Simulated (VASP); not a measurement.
Wanted: the native input for a VASP 6.6.1 run.

```
Task                   : relaxation of the atoms
Functional             : PBEsol
Potentials or basis    : VASP PAW PBE potentials, release 64 (Mg, S)
Cutoff                 : 520 eV
k mesh                 : 6 × 6 × 6
Occupations            : gaussian, width 0.02 eV
Spin                   : no spin polarisation
Dipole correction      : no
Further INCAR settings : ALGO = Normal; EDIFF = 1e-07; IBRION = 2; EDIFFG = -0.002; NSW = 60
```

The structure of MgS lies in POSCAR:

```
MgS
1.0
   -0.0211232351      2.5758595588      2.5758595588
    2.5758595588     -0.0211232351      2.5758595588
    2.5758595588      2.5758595588     -0.0211232351
Mg S
1 1
Direct
    0.0000000000      0.0000000000      0.0000000000
    0.5000000000      0.5000000000      0.5000000000
```

This cell differs from its parent crystal: strained cell.

These files were run (other wordings do the same):

INCAR

```
  ALGO = Normal
  EDIFF = 1E-7
  EDIFFG = -0.002
  ENCUT = 520
  GGA = PS
  GGA_COMPAT = F
  IBRION = 2
  ISIF = 2
  ISMEAR = 0
  LASPH = T
  LCHARG = F
  LREAL = F
  LWAVE = F
  NELM = 120
  NELMIN = 4
  NSW = 60
  PREC = Accurate
  SIGMA = 0.02
```

KPOINTS

```
k-points
0
Gamma
  6 6 6
```

Potentials or basis: VASP PAW PBE potentials, release 64 (Mg, S).

Command:

```sh
$ cat potpaw_PBE.64/Mg/POTCAR potpaw_PBE.64/S/POTCAR > POTCAR
$ mpirun -np 1 vasp_std > vasp.out
```

Results of the run:

```
Pressure after relaxing : 0.3 GPa
Band gap on the k mesh  : 2.66 eV (least direct gap 3.65 eV)
```

Caveat: the cell differs from its parent crystal (strained cell); the PAW data sets were made with another functional, which shifts forces and pressure a little.

Wall time 8.6 s on 1 thread of Intel Xeon 8481C, on a shared host, peak memory 0.15 GiB.
